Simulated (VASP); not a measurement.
NbAs:

```
Nb As
1.0
    -1.73728    1.73728    5.87868
     1.73728   -1.73728    5.87868
     1.73728    1.73728   -5.87868
Nb As
2 2
Cartesian
  0.0000 1.7373 0.0000
  0.0000 0.0000 8.8180
  0.0000 1.7373 4.8911
  0.0000 0.0000 1.9517
```

Base run:

```yaml
Program: VASP 6.6.1
Functional: r2SCAN
Potentials_or_basis: VASP PAW PBE potentials, release 64 (Nb_sv, As)
Cutoff: 520 eV
k_mesh: 11 × 11 × 11
Occupations: fermi-dirac, width 0.05 eV
Spin: no spin polarisation
```

Its results: band gap on the k mesh zero (bands 18 and 19 overlap by 0.03 eV); pressure -1.6 GPa; largest force 0.255 eV/Å.

Task: The run is repeated on the same cell with these changes: functional from r2SCAN to PBEsol. What comes out?

Result: Band gap on the k mesh 0.02 eV (least direct gap 0.06 eV); pressure -5.4 GPa; largest force 0.265 eV/Å.

Caveats: the PAW data sets were made with another functional, which shifts forces and pressure a little; the cell stands under tension (at least some runs); the smearing spreads over this small gap (at least some runs).

A k mesh can miss the band edges.

Wall times with 4 atoms in the input: PBEsol single point, 3.2 min on one MPI rank of Intel Xeon 6975P-C (Granite Rapids); r2SCAN single point, 49 min on one MPI rank of virtual AMD Turin. Launch command: `mpirun -np 1 vasp_std > vasp.out`. The times give a sense of scale, and aren't a controlled comparison. The hosts were shared with other jobs.
